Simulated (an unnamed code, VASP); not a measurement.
In3BiP2: VASP beside the unnamed code

The input INCAR:

```
SYSTEM = In3BiP2
ALGO = Normal
EDIFF = 1E-7
ENCUT = 520
GGA = PE
ISIF = 2
ISMEAR = -1
LASPH = .True.
LCHARG = .True.
LELF = .True.
LREAL = .False.
LVHAR = .True.
LWAVE = .False.
NBANDS = 41
NELM = 80
PREC = Accurate
SIGMA = 0.02
```

KPOINTS

```
k-points
0
Gamma
  6 6 2
  0 0 0
```

The input POSCAR:

```
In3BiP2
1.0
    4.4047844524      0.0000000000      0.0000000000
   -2.2023922262      3.8146552339      0.0000000000
    0.0000000000      0.0000000000     10.9267310483
P Bi In
2 1 3
Direct
    0.0000000000      0.0000000000      0.0146825209
    0.3333333333      0.6666666667      0.3221155068
    0.6666666667      0.3333333333      0.6606754590
    0.3333333333      0.6666666667      0.0834792451
    0.6666666667      0.3333333333      0.3893527818
    0.0000000000      0.0000000000      0.7796944864
```

Input for the unnamed code:

```yaml
crystal:
  lattice:
    - [4.4047844524, 0.0, 0.0]
    - [-2.2023922262, 3.8146552339, 0.0]
    - [0.0, 0.0, 10.9267310483]
  atoms:
    - { symbol: P, position: [0.0, 0.0, 0.0146825209] }
    - { symbol: P, position: [0.3333333333, 0.6666666667, 0.3221155068] }
    - { symbol: Bi, position: [0.6666666667, 0.3333333333, 0.660675459] }
    - { symbol: In, position: [0.3333333333, 0.6666666667, 0.0834792451] }
    - { symbol: In, position: [0.6666666667, 0.3333333333, 0.3893527818] }
    - { symbol: In, position: [0.0, 0.0, 0.7796944864] }
kpoints:
  mp_grid: { grid: [6, 6, 2] }
hamiltonian:
  xc: pbe
scf:
  occupations: { method: fermi_dirac, width: 0.02 }
  n_extra_bands: 5
output:
  forces: true
  stress: true
  eigenvalues: true
```

Alike in both runs: task single point; functional PBE; k mesh 6 × 6 × 2; occupations fermi-dirac, width 0.02 eV; no spin polarisation.

|  | VASP | unnamed code |
| --- | --- | --- |
| version | VASP 6.6.1 | unnamed code |
| potentials or method | VASP PAW PBE potentials, release 64 (P, Bi_d, In_d) | plane waves, PAW |
| plane-wave cutoff (eV) | 520 | 420 |
| valence electrons in the cell | 64 | 64 |

```csv
,VASP,unnamed code,unnamed code less VASP
pressure (GPa),0.0,0.0,+0.04
```

Neither program's run includes spin-orbit coupling.

Run times:

|  | VASP | unnamed code |
| --- | --- | --- |
| wall time | not given | 5.3 s |
| run on | 1 core | 2 threads |
| processor | Intel Xeon 6975P-C (Granite Rapids) | Arm Neoverse V1 |
| launch command | `mpirun -np 1 vasp_std > vasp.out` | `dft run input.yaml --threads 2 --pin off --max-ram 3686MiB --backend cpu --events-out ev --progress --plain --runs-dir out` |

Each time is that of a single run on a host shared with other jobs, which can slow it. A run may also have computed things that aren't shown. The unnamed code was a development build.
